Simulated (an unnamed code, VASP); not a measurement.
## Two plane-wave programs on MgF2

```
Mg F
1.0
     0.00000    2.92167    2.92167
     2.92167    0.00000    2.92167
     2.92167    2.92167    0.00000
Mg F
1 2
Direct
  0.00000 0.00000 0.00000
  0.25000 0.25000 0.25000
  0.75000 0.75000 0.75000
```

Alike in both runs: task single point; functional PBEsol; k mesh 6 × 6 × 6; occupations gaussian, width 0.1 eV; no spin polarisation.

|  | VASP | unnamed code |
| --- | --- | --- |
| version | VASP 6.6.1 | unnamed code |
| potentials or method | VASP PAW PBE potentials, release 64 (Mg, F), cutoff 600 eV | scalar-relativistic, plane waves, PAW |
| valence electrons in the cell | 16 | 24 |

|  | VASP | unnamed code | unnamed code less VASP |
| --- | --- | --- | --- |
| gap on the k mesh at the Fermi level (eV) | 3.59 | 3.63 | +0.036 |
| least direct gap on the mesh (eV) | 3.93 | 3.97 | +0.034 |
| pressure (GPa) | -19.9 | -19.4 | +0.47 |

VASP's potentials were made for PBE, not for PBEsol. VASP's potentials hold 16 valence electrons a cell and the unnamed code's 24, so a difference there can come from the potentials and not from the codes.

Time and hardware:

- unnamed code: 1.9 s of wall time on 1 thread (processor not recorded), started by `dft run input.yaml --threads 1 --pin off --max-ram 1331MiB --backend cpu --events-out ev --progress --plain --runs-dir out`.

Each time is that of a single run on a host shared with other jobs, which can slow it. A run may also have computed things that aren't shown. The unnamed code was a development build.
